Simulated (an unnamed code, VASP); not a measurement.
# Hf3Si2N: VASP beside the unnamed code

```
Hf Si N
1.0
     4.07707    0.00000    0.00000
    -2.03853    3.53084    0.00000
     0.00000    0.00000    8.88168
Hf Si N
3 2 1
Direct
  0.66667 0.33333 0.50000
  0.00000 0.00000 0.00000
  0.00000 0.00000 0.50000
  0.33333 0.66667 0.25167
  0.33333 0.66667 0.74833
  0.66667 0.33333 0.00000
```

Change from the starting cell: species swapped into the Sr2Al3Ge type (P-6m2, No. 187).

Alike in both runs: task relaxation of cell and atoms; functional PBE; k mesh 6 × 6 × 2; occupations gaussian, width 0.1 eV; no spin polarisation.

|  | VASP | unnamed code |
| --- | --- | --- |
| version | VASP 6.6.1 | unnamed code |
| potentials or method | VASP PAW PBE potentials, release 64 (Hf_pv, Si, N), cutoff 600 eV | scalar-relativistic, plane waves, PAW |
| valence electrons in the cell | 43 | 91 |

|  | VASP | unnamed code | unnamed code less VASP |
| --- | --- | --- | --- |
| gap on the k mesh at the Fermi level, each at its own relaxed structure (eV) | none | none | - |
| relaxed volume (Å³/atom) | 16.17 | 16.22 | +0.049 |
| relaxed cell length with the largest relative difference (Å) | 5.655 | 5.638 | -0.0173 |

A gap of «none» marks a metal or a gap that the smearing closes. VASP's potentials hold 43 valence electrons a cell and the unnamed code's 91, so a difference there can come from the potentials and not from the codes.

Spin-orbit coupling is off throughout. Noted on VASP's run: the volume moved by over 15 %.

Run times:

- unnamed code: 5.8 min of wall time on 1 thread of an Intel Xeon at 2.5 GHz (Skylake/Cascade Lake), started by `dft run input.yaml --threads 1 --pin off --max-ram 2560MiB --backend cpu --events-out ev --progress --plain --runs-dir out`.

Each run was timed once on a shared host, so it is rough. The unnamed code's time covers its whole relaxation, of 16 steps. The unnamed code was a development build.
